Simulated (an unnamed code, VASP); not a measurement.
## W2CN4: VASP beside the unnamed code

Contents of INCAR:

```
PREC     = Accurate       # precision mode
ENCUT    = 600            # plane-wave cutoff, eV
EDIFF    = 1E-6           # SCF threshold, eV
ISMEAR   = 0              # smearing method
SIGMA    = 0.1            # smearing width, eV
LREAL    = F              # projectors in reciprocal space
LASPH    = T              # aspherical terms in the spheres
NELM     = 200            # most SCF steps
ALGO     = Normal         # electronic algorithm
ISIF     = 2              # what is computed and relaxed
LWAVE    = F              # write WAVECAR
LCHARG   = T              # write CHGCAR
ISPIN    = 2              # spin polarisation
MAGMOM   = 0 0 0 0 0 0 0  # initial moments
LORBIT   = 11             # projections on sites
LMAXMIX  = 4              # l up to which the mixer works
GGA      = PE             # functional
LELF     = T              # ELF
LVHAR    = T            
NBANDS   = 39             # bands
GGA_COMPAT= F
```

The input KPOINTS:

```
Automatic mesh
0
Gamma
  4 6 4
```

POSCAR

```
W2CN4
1.0
    5.4179038390      0.0000000000      0.0000000000
    0.0000000000      3.0209797608      0.0000000000
   -2.5575141697      0.0000000000      4.8078916771
W C N
2 1 4
Direct
    0.9755005827      0.0000000000      0.9877732801
    0.5004955945      0.5000000000      0.4546923720
    0.8626115849      0.5000000000      0.4258627272
    0.5291652884      0.0000000000      0.6942176449
    0.9907091036      0.5000000000      0.2686581998
    0.3553272523      0.0000000000      0.1356049907
    0.9512915637      0.5000000000      0.7029907654
```

Input for the unnamed code:

```yaml
crystal:
  lattice:
    - [5.417903839, 0.0, 0.0]
    - [0.0, 3.0209797608, 0.0]
    - [-2.5575141697, 0.0, 4.8078916771]
  atoms:
    - { symbol: W, position: [0.9755005827, 0.0, 0.9877732801] }
    - { symbol: W, position: [0.5004955945, 0.5, 0.454692372] }
    - { symbol: C, position: [0.8626115849, 0.5, 0.4258627272] }
    - { symbol: "N", position: [0.5291652884, 0.0, 0.6942176449] }
    - { symbol: "N", position: [0.9907091036, 0.5, 0.2686581998] }
    - { symbol: "N", position: [0.3553272523, 0.0, 0.1356049907] }
    - { symbol: "N", position: [0.9512915637, 0.5, 0.7029907654] }
basis:
  ecutwfc: 420
kpoints:
  mp_grid: { grid: [4, 6, 4] }
hamiltonian:
  xc: pbe
scf:
  occupations: { method: gaussian, width: 0.1 }
  lower_state_search: "off"
output:
  forces: true
  stress: true
  eigenvalues: true
  populations: true
magnetization:
  spin_polarized: true
```

Change from the starting cell: species swapped into the NaV2Se4 type (Pm, No. 6).

Alike in both runs: task single point; functional PBE; k mesh 4 × 6 × 4; occupations gaussian, width 0.1 eV; collinear spin.

|  | VASP | unnamed code |
| --- | --- | --- |
| version | VASP 6.6.1 | unnamed code |
| potentials or method | VASP PAW PBE potentials, release 64 (W_sv, C, N) | scalar-relativistic, plane waves, PAW |
| plane-wave cutoff (eV) | 600 | 420 |
| valence electrons in the cell | 52 | 52 |

|  | VASP | unnamed code | unnamed code less VASP |
| --- | --- | --- | --- |
| gap on the k mesh at the Fermi level (eV) | none | none | - |
| pressure (GPa) | 2.9 | 1.9 | -0.93 |
| traceless stress, the component that is largest in VASP (GPa) | 1.66 | 1.59 | -0.076 |
| rms of the force components (eV/Å) | 0.278 | 0.256 | -0.0226 |

Atom by atom the forces differ by 0.060 eV/Å (rms over components). A gap of «none» marks a metal or a gap that the smearing closes. The unnamed code's warnings: no starting moments.

Neither program's run includes spin-orbit coupling.

Run times:

- unnamed code: 27 s of wall time on 1 thread of an AMD EPYC 7R43 (Zen 3), started by `dft run input.yaml --threads 1 --pin off --max-ram 2560MiB --backend cpu --events-out ev --progress --plain --runs-dir out`.

Each time is that of a single run on a shared host, so it is rough. A time includes anything else that the run computed. The unnamed code was a development build.
